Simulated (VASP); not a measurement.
# WC (P3m1) in VASP: single point with r2SCAN

Aim: the single point of WC with r2SCAN.

Program: VASP 6.6.1. These are calculated values, not measurements. Logs are shortened: lines on timing, memory, paths and dates and some standing lists are left out, and cuts for length are marked.

### Step 1. The cell of the first run

Symmetry: P3m1, No. 156, trigonal system. The conventional cell has a = 2.912 Å, b = 2.912 Å, c = 10.009 Å, α = 90.00°, β = 90.00°, γ = 120.00°. W (site symmetry 3m) has 3 C at 2.20 Å and 7 W at 2.84 to 2.91 Å within 3.0 Å. W (site symmetry 3m) has 6 C at 2.20 Å and 7 W at 2.84 to 2.91 Å within 3.0 Å. Within 3.0 Å of W (site symmetry 3m) lie 6 C at 2.20 Å and 8 W at 2.84 to 2.91 Å. C (site symmetry 3m) has 3 W at 2.20 Å and 7 C at 2.84 to 2.91 Å within 3.0 Å. Within 3.0 Å of C (site symmetry 3m) lie 6 W at 2.20 Å and 8 C at 2.84 to 2.91 Å. C (site symmetry 3m) has 6 W at 2.20 Å and 7 C at 2.84 to 2.91 Å within 3.0 Å.

### Step 2. Single point, r2SCAN (the distance across one plane changed)

Contents of POSCAR:

```
WC
1.0
   -2.9120947899      0.0000000000      0.0000000000
   -1.4560473949     -2.5219480663      0.0000000000
    0.0000000000      0.0000000000     10.0085998562
W C
3 3
Direct
    0.0000000000      0.0000000000      0.7792706443
    0.0000000000      0.0000000000      0.2125180529
    0.0000000000      0.0000000000      0.4958943486
    0.6666666667      0.6666666667      0.0708299051
    0.6666666667      0.6666666667      0.3542062008
    0.6666666667      0.6666666667      0.6375824964
```

Contents of INCAR.step1:

```
PREC     = Accurate       # precision mode
ENCUT    = 520            # plane-wave cutoff, eV
ISMEAR   = 0              # smearing method
SIGMA    = 0.15           # smearing width, eV
LREAL    = F              # projectors in reciprocal space
LASPH    = T              # aspherical terms in the spheres
NELM     = 100            # most SCF steps
NBANDS   = 36             # bands
GGA      = PE             # functional
ALGO     = Normal         # electronic algorithm
EDIFF    = 1E-4           # SCF threshold, eV
LWAVE    = T              # write WAVECAR
LCHARG   = F              # write CHGCAR
KPAR     = 4
```

Contents of INCAR.step2:

```
PREC     = Accurate       # precision mode
ENCUT    = 520            # plane-wave cutoff, eV
EDIFF    = 1E-6           # SCF threshold, eV
ISMEAR   = 0              # smearing method
SIGMA    = 0.15           # smearing width, eV
LREAL    = F              # projectors in reciprocal space
LASPH    = T              # aspherical terms in the spheres
NELM     = 100            # most SCF steps
ALGO     = Normal         # electronic algorithm
ISIF     = 2              # what is computed and relaxed
LWAVE    = F              # write WAVECAR
LCHARG   = F              # write CHGCAR
METAGGA  = R2SCAN         # meta-GGA
LMIXTAU  = T            
NBANDS   = 36             # bands
ISTART   = 1            
KPAR     = 4
```

Contents of KPOINTS:

```
Automatic mesh
0
Gamma
  23 23 7
```

Potentials or basis: VASP PAW PBE potentials, release 64 (W_sv, C).

Run with:

```
cat potpaw_PBE.64/W_sv/POTCAR potpaw_PBE.64/C/POTCAR > POTCAR
cp INCAR.step1 INCAR
mpirun -np 4 vasp_std > vasp.out
cp INCAR.step2 INCAR
mpirun -np 4 vasp_std > vasp.out
```

OUTCAR:

```text
PREC = Accurate
   ENCUT = 520
   EDIFF = 1E-6
   ISMEAR = 0
   LREAL = F
   LASPH = T
   NELM = 100
   ISIF = 2
   METAGGA = R2SCAN
   ISTART = 1

 ion  position               nearest neighbor table
   1  0.000  0.000  0.779-   6 2.20   6 2.20   6 2.20   3 2.84
   2  0.000  0.000  0.213-   4 2.20   4 2.20   4 2.20   5 2.20   5 2.20   5 2.20   3 2.84
   3  0.000  0.000  0.496-   5 2.20   6 2.20   5 2.20   6 2.20   5 2.20   6 2.20   2 2.84   1 2.84

   4  0.667  0.667  0.071-   2 2.20   2 2.20   2 2.20
   5  0.667  0.667  0.354-   3 2.20   3 2.20   3 2.20   2 2.20   2 2.20   2 2.20
   6  0.667  0.667  0.638-   3 2.20   3 2.20   3 2.20   1 2.20   1 2.20   1 2.20

  LATTYP: Found a hexagonal cell.
 ALAT       =     2.9120947899
 C/A-ratio  =     3.4369073050

  Lattice vectors:

 A1 = (   1.4560473949,   2.5219480663,   0.0000000000)
 A2 = (  -2.9120947899,   0.0000000000,   0.0000000000)
 A3 = (   0.0000000000,   0.0000000000,  10.0085998562)

Analysis of symmetry for initial positions (statically):
=====================================================================
 Subroutine PRICEL returns:
 Original cell was already a primitive cell.

 Routine SETGRP: Setting up the symmetry group for a
 hexagonal supercell.

 Subroutine GETGRP returns: Found  6 space group operations
 (whereof  6 operations were pure point group operations)
 out of a pool of 24 trial point group operations.

The static configuration has the point symmetry C_3v.

Analysis of symmetry for dynamics (positions and initial velocities):
=====================================================================
 Subroutine PRICEL returns:
 Original cell was already a primitive cell.

 Routine SETGRP: Setting up the symmetry group for a
 hexagonal supercell.

 Subroutine GETGRP returns: Found  6 space group operations
 (whereof  6 operations were pure point group operations)
 out of a pool of 24 trial point group operations.

The dynamic configuration has the point symmetry C_3v.

 Subroutine INISYM returns: Found  6 space group operations
 (whereof  6 operations are pure point group operations),
 and found     1 'primitive' translations

----------------------------------------------------------------------------------------

                                     Primitive cell

  volume of cell :      73.5047

  direct lattice vectors                    reciprocal lattice vectors
    -2.912094790  0.000000000  0.000000000    -0.343395415  0.198259435  0.000000000
    -1.456047395 -2.521948066  0.000000000     0.000000000 -0.396518871  0.000000000
     0.000000000  0.000000000 10.008599856     0.000000000  0.000000000  0.099914075

  length of vectors
     2.912094790  2.912094790 10.008599856     0.396518871  0.396518871  0.099914075

  position of ions in fractional coordinates (direct lattice)
     0.000000000  0.000000000  0.779270644
     0.000000000  0.000000000  0.212518053
     0.000000000  0.000000000  0.495894349
     0.666666667  0.666666667  0.070829905
     0.666666667  0.666666667  0.354206201
     0.666666667  0.666666667  0.637582496

  ion indices of the primitive-cell ions
   primitive index   ion index
                 1           1
                 2           2
                 3           3
                 4           4
                 5           5
                 6           6

----------------------------------------------------------------------------------------

 KPOINTS: Automatic mesh

Automatic generation of k-mesh.
 Grid dimensions read from file:
 generate k-points for:   23   23    7

 Generating k-lattice:

  Cartesian coordinates                     Fractional coordinates (reciprocal lattice)
    -0.014930235  0.008619975  0.000000000     0.043478261 -0.000000000  0.000000000
     0.000000000 -0.017239951  0.000000000     0.000000000  0.043478261  0.000000000
     0.000000000  0.000000000  0.014273439     0.000000000  0.000000000  0.142857143

  Length of vectors
     0.017239951  0.017239951  0.014273439

  Shift w.r.t. Gamma in fractional coordinates (k-lattice)
     0.000000000  0.000000000  0.000000000

 Subroutine IBZKPT returns following result:
 ===========================================

 Found    356 irreducible k-points:

 Following reciprocal coordinates:
            Coordinates               Weight
  0.000000  0.000000  0.000000      1.000000
  0.043478 -0.000000  0.000000      6.000000
  0.086957 -0.000000  0.000000      6.000000
  0.130435 -0.000000  0.000000      6.000000
  0.173913 -0.000000  0.000000      6.000000
  0.217391  0.000000  0.000000      6.000000
[... 16 lines left out ...]
 -0.478261  0.043478  0.000000      6.000000
  0.173913  0.086957  0.000000      6.000000
 [... further k-points ...]
   k-points           NKPTS =    356   k-points in BZ     NKDIM =    356   number of bands    NBANDS=     36
   number of dos      NEDOS =    301   number of ions     NIONS =      6
   total plane-waves  NPLWV =  46080
   dimension x,y,z NGX =    24 NGY =   24 NGZ =   80
   dimension x,y,z NGXF=    48 NGYF=   48 NGZF=  160
   ions per type =               3   3
   NGX,Y,Z   is equivalent  to a cutoff of  13.70, 13.70, 13.29 a.u.
   NGXF,Y,Z  is equivalent  to a cutoff of  27.40, 27.40, 26.58 a.u.
 SYSTEM =  unknown system
   PREC   = accura    normal or accurate (medium, high low for compatibility)
   ISTART =      1    job   : 0-new  1-cont  2-samecut
   ICHARG =      0    charge: 1-file 2-atom 10-const
   ISPIN  =      1    spin polarized calculation?
   LNONCOLLINEAR =      F non collinear calculations
   LSORBIT =      F    spin-orbit coupling
   LASPH  =      T    aspherical Exc in radial PAW
   ENCUT  =  520.0 eV  38.22 Ry    6.18 a.u.   5.41  5.41 18.61*2*pi/ulx,y,z
   NELM   =    100;   NELMIN=  2; NELMDL=  0     # of ELM steps
   EDIFF  = 0.1E-05   stopping-criterion for ELM
   LREAL  =      F    real-space projection
   EDIFFG = 0.1E-04   stopping-criterion for IOM
   NSW    =      0    number of steps for IOM
   IBRION =     -1    ionic relax: 0-MD 1-quasi-New 2-CG
   NFREE  =      0    steps in history (QN), initial steepest desc. (CG)
   ISIF   =      2    stress and relaxation
   ISYM   =      2    0-nonsym 1-usesym 2-fastsym
   POTIM  = 0.5000    time-step for ionic-motion
   TEBEG  =    0.0;   TEEND  =   0.0 temperature during run
   PSTRESS=    0.0 pullay stress
   NELECT =      54.0000    total number of electrons
   NUPDOWN=      -1.0000    fix difference up-down
   EMIN   =  10.00;   EMAX   =-10.00  energy-range for DOS
   EFERMI =   0.00;   METHOD = LEGACY
   ISMEAR =     0;   SIGMA  =   0.15  broadening in eV -4-tet -1-fermi 0-gaus
   EFERMI_NEDOS =   21; number of points for ismear=-14 and -15
   IALGO  =     38    algorithm
   IMIX   =      4    mixing-type and parameters
     AMIX     =   0.40;   BMIX     =  1.00
     AMIX_MAG =   1.60;   BMIX_MAG =  1.00
  volume/ion in A,a.u.               =      12.25        82.67
  Fermi-wavevector in a.u.,A,eV,Ry     =   1.477183  2.791472 29.688877  2.182071
  Thomas-Fermi vector in A             =   2.591619
   LORBIT       =      0    0 simple, 1 ext, 2 COOP (PROOUT), +10 PAW based schemes
   METAGGA = R2SCAN    functional components
   LHFCALC =     F    Hartree Fock is set to
   AEXX    =    0.0000 exact exchange contribution
   IVDW    =     0    specifies the selected vdW correction
   LEPSILON=     F    determine dielectric tensor
   LRPA    =     F    only Hartree local field effects (RPA)
 non-spin polarized calculation
 Gauss-broadening in eV      SIGMA  =   0.15
  energy-cutoff  :      520.00
  volume of cell :       73.50
 maximum number of plane-waves:      2029
 NGX is ok and might be reduce to    24

 number of electron      54.0000002 magnetization

 Free energy of the ion-electron system (eV)
  ---------------------------------------------------
  ext. energy  EPLUGINS =         0.00000000
  ---------------------------------------------------
  free energy    TOTEN  =      -180.15275905 eV

  energy without entropy =     -180.13295389  energy(sigma->0) =     -180.14285647

 E-fermi :   8.5904     XC(G=0): -13.7270

 val. band max:        8.5897609788   @ k =   0.4783  -0.0000   0.1429
 cond. band min:       8.5925379059   @ k =  -0.3478   0.3043   0.2857
 fundamental gap:      0.0027769271
 Fermi energy:         8.5904470543

 k-point     1 :       0.0000    0.0000    0.0000
  band No.  band energies     occupation
      1     -67.7094      2.00000
      2     -67.4388      2.00000
      3     -67.0022      2.00000
      4     -31.5646      2.00000
      5     -31.1353      2.00000
      6     -30.7587      2.00000
[... 28 lines left out ...]
     35      13.7715      0.00000
     36      13.7715      0.00000

 k-point     2 :       0.0435   -0.0000    0.0000
  band No.  band energies     occupation
      1     -67.7083      2.00000
      2     -67.4376      2.00000
      3     -67.0010      2.00000
      4     -31.5620      2.00000
      5     -31.1328      2.00000
      6     -30.7739      2.00000
[... 28 lines left out ...]
     35      13.7631      0.00000
     36      13.8420      0.00000

 k-point     3 :       0.0870   -0.0000    0.0000
  band No.  band energies     occupation
      1     -67.7050      2.00000
      2     -67.4342      2.00000
      3     -66.9976      2.00000
      4     -31.5542      2.00000
      5     -31.1253      2.00000
      6     -30.8182      2.00000
[... 28 lines left out ...]
     35      13.7529      0.00000
     36      14.0034      0.00000
[... 742 lines left out ...]
 k-point    23 :      -0.4783    0.0435    0.0000
  band No.  band energies     occupation
      1     -67.6484      2.00000
      2     -67.3752      2.00000
      3     -66.9384      2.00000
      4     -31.5394      2.00000
      5     -31.4471      2.00000
      6     -31.4184      2.00000
[... 28 lines left out ...]
     35      13.9675      0.00000
     36      14.9288      0.00000

 k-point    24 :       0.1739    0.0870    0.0000
  band No.  band energies     occupation
      1     -67.6968      2.00000
      2     -67.4256      2.00000
      3     -66.9890      2.00000
      4     -31.5350      2.00000
      5     -31.1066      2.00000
      6     -30.9241      2.00000
[... 28 lines left out ...]
     35      13.7325      0.00000
     36      14.1001      0.00000

 [... further k-points ...]

------------------------ aborting loop because EDIFF is reached ----------------------------------------

  FORCE on cell =-STRESS in cart. coord.  units (eV):
  Direction    XX          YY          ZZ          XY          YZ          ZX
  --------------------------------------------------------------------------------------
  -------------------------------------------------------------------------------------
  Total       -1.8329306     -1.8329306    -11.4690567      0.0000000      0.0000000     -0.0000000
  in kB      -39.9522868    -39.9522868   -249.9903866      0.0000000      0.0000000     -0.0000000
  external PRESSURE =    -109.9649867 kB  Pullay stress =       0.0000000 kB

 VOLUME and BASIS-vectors are now :
 -----------------------------------------------------------------------------
  energy-cutoff  :      520.00
  volume of cell :       73.50
      direct lattice vectors                 reciprocal lattice vectors
    -2.912094790  0.000000000  0.000000000    -0.343395415  0.198259435  0.000000000
    -1.456047395 -2.521948066  0.000000000     0.000000000 -0.396518871  0.000000000
     0.000000000  0.000000000 10.008599856     0.000000000  0.000000000  0.099914075

 POSITION                                       TOTAL-FORCE (eV/Angst)
 -----------------------------------------------------------------------------------
      0.00000      0.00000      7.79941        -0.000000     -0.000000      0.673361
      0.00000      0.00000      2.12701         0.000000     -0.000000     -5.388549
      0.00000      0.00000      4.96321         0.000000      0.000000     -0.342931
     -2.91209     -1.68130      0.70891        -0.000000     -0.000000      2.939914
     -2.91209     -1.68130      3.54511        -0.000000     -0.000000      0.999144
     -2.91209     -1.68130      6.38131        -0.000000     -0.000000      1.119061
 -----------------------------------------------------------------------------------
    total drift:                                0.000000      0.000000     -0.000406

  FREE ENERGIE OF THE ION-ELECTRON SYSTEM (eV)
  ---------------------------------------------------
  free  energy   TOTEN  =      -180.1527590469 eV

  energy  without entropy=     -180.1329538894  energy(sigma->0) =     -180.14285647
```

It took 31 min on 4 MPI ranks of Oxide Virtual Turin-like, shared host; peak memory 0.75 GiB.

Results:

- Free energy: -180.1528 eV
- Pressure: -11.0 GPa
- Largest force: 5.389 eV/Å
- Band gap on the k mesh: zero (bands 27 and 28 overlap by 0.24 eV)

Forces on the atoms (eV/Å):
```
W    0.000  0.000  0.673
W    0.000  0.000 -5.389
W    0.000  0.000 -0.343
C    0.000  0.000  2.940
C    0.000  0.000  0.999
C    0.000  0.000  1.119
```

Levels at points of the mesh, in eV from the Fermi level:
```
           k point  band 24  band 25  band 26  band 27  band 28  band 29  band 30  band 31
(0.00, 0.00, 0.00)    -1.21    -1.16    -0.28    -0.28     0.70     0.99     0.99     2.16
```

Caveat: the cell differs from its parent crystal (the distance across one plane changed); the stress differs along the axes, from -25 to -4 GPa; the PAW data sets were made with another functional, which shifts forces and pressure a little; spin-orbit coupling is left out, which moves the levels of the heavy elements.
